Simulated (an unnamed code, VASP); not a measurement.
## Two plane-wave programs on Ga3BiN2

```
N Bi Ga
1.0
     3.19916    0.00000    0.00000
    -1.59958    2.77055    0.00000
     0.00000    0.00000   11.82456
N Bi Ga
2 1 3
Cartesian
  0.0000 0.0000 0.7125
  0.0000 1.8470 3.2921
  1.5996 0.9235 6.7484
  0.0000 1.8470 1.3428
  1.5996 0.9235 3.9593
  0.0000 0.0000 10.5502
```

Alike in both runs: task single point; functional HSE06; k mesh 6 × 6 × 2; occupations fermi-dirac, width 0.02 eV; no spin polarisation.

|  | VASP | unnamed code |
| --- | --- | --- |
| version | VASP 6.6.1 | unnamed code |
| potentials or method | VASP PAW PBE potentials, release 64 (N, Bi_d, Ga_d) | plane waves, PAW |
| plane-wave cutoff (eV) | 520 | 420 |
| valence electrons in the cell | 64 | 64 |

```csv
,VASP,unnamed code,unnamed code less VASP
pressure (GPa),0.9,0.9,0.00
"traceless stress, the component that is largest in VASP (GPa)",-1.36,-1.40,-0.041
rms of the force components (eV/Å),0.040,0.041,+0.0013
```

Atom by atom the forces differ by 0.006 eV/Å (rms over components). The unnamed code's warnings: filled band counts differ across k points, stress exchange threshold loose, stress scf threshold loose.

The k mesh is coarse, so the values compare programs but aren't converged. Spin-orbit coupling is off throughout.

Time and hardware:

|  | VASP | unnamed code |
| --- | --- | --- |
| wall time | not given | 92 s |
| run on | 4 cores (one MPI rank each) | 4 threads |
| processor | Intel Xeon Platinum 8559C (Emerald Rapids) | Arm Neoverse N1 |
| launch command | `mpirun -np 4 vasp_std > vasp.out` | `dft run input.yaml --threads 4 --pin off --max-ram 4608MiB --backend cpu --events-out ev --progress --plain --runs-dir out` |

Each run was timed once on a host shared with other jobs, which can slow it. A run may also have computed things that aren't shown. The unnamed code was a development build. These times show the scale of the cost.
